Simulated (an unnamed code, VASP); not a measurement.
## Two plane-wave programs on Sn3Se2

```xyz
10
Lattice="3.0900 1.7840 8.7274 -3.0900 1.7840 8.7274 0.0000 -3.5681 8.7274" Properties=species:S:1:pos:R:3 pbc="T T T"
Sn   -0.8642   -1.7840   10.9092
Sn    1.9771    0.1436   10.9092
Sn   -1.1129    1.6404   10.9092
Sn    0.8642    1.7840   15.2729
Sn   -1.9771   -0.1436   15.2729
Sn    1.1129   -1.6404   15.2729
Se    0.0000    0.0000   21.4773
Se    0.0000    0.0000   17.7958
Se    0.0000    0.0000    4.7048
Se    0.0000    0.0000    8.3862
```

Alike in both runs: functional PBE; k mesh 3 × 3 × 3; occupations gaussian, width 0.1 eV; no spin polarisation.

The unnamed code relaxed the structure, and its values are those at the end. VASP's run is a single point on that final structure, the one shown.

```csv
,VASP,unnamed code
version,VASP 6.6.1,unnamed code
potentials or method,"VASP PAW PBE potentials, release 64 (Sn_d, Se)","scalar-relativistic, plane waves, PAW"
plane-wave cutoff (eV),520,420
valence electrons in the cell,108,148
```

The unnamed code gave:

| Item | Value |
| --- | --- |
| gap on the k mesh at the Fermi level (eV) | none |
| pressure (GPa) | 0.0 |
| rms of the force components (eV/Å) | 0.005 |

Q: Which values does VASP return?

A: gap on the k mesh at the Fermi level (eV): none; pressure (GPa): 0.0; rms of the force components (eV/Å): 0.002.

A gap of «none» marks a metal or a gap that the smearing closes. The functional is the same, so the differences come from potentials, cutoffs and numerics. VASP's potentials hold 108 valence electrons a cell and the unnamed code's 148, so a difference there can come from the potentials and not from the codes.

The k mesh is coarse, so the values compare programs but aren't converged.

Run times:

- unnamed code: 196 s of wall time on 1 thread of an Intel Xeon Platinum 8488C (Sapphire Rapids), started by `dft run input.yaml --threads 1 --pin off --max-ram 2560MiB --backend cpu --events-out ev --progress --plain --runs-dir out`.

Each time is that of a single run on a host shared with other jobs, which can slow it. The unnamed code's time covers its whole relaxation, of 17 steps. The unnamed code was a development build.
